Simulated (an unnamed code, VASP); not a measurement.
Ge in VASP and in the unnamed code

```
CELL_PARAMETERS angstrom
2.68139 -4.07509 0.00000
2.68139 4.07509 0.00000
0.00000 0.00000 5.41655
ATOMIC_POSITIONS crystal
Ge 0.50000 0.00000 0.25452
Ge 0.00000 0.50000 0.74548
Ge 0.00000 0.50000 0.25452
Ge 0.50000 0.00000 0.74548
Ge 0.00000 0.00000 0.00000
```

Alike in both runs: functional PBE; k mesh 8 × 8 × 8; occupations gaussian, width 0.1 eV; no spin polarisation.

The unnamed code relaxed the structure, and its values are those at the end. VASP's run is a single point on that final structure, the one shown.

```csv
,VASP,unnamed code
version,VASP 6.6.1,unnamed code
potentials or method,"VASP PAW PBE potentials, release 64 (Ge_d)","scalar-relativistic, plane waves, PAW"
plane-wave cutoff (eV),520,420
valence electrons in the cell,70,70
```

```tsv
	VASP	unnamed code	unnamed code less VASP
gap on the k mesh at the Fermi level (eV)	none	none	-
pressure (GPa)	0.0	0.0	+0.03
rms of the force components (eV/Å)	0.004	0.001	-0.0023
```

A gap of «none» marks a metal or a gap that the smearing closes. With one functional, cell and mesh, what is left measures potentials, basis and numerics.
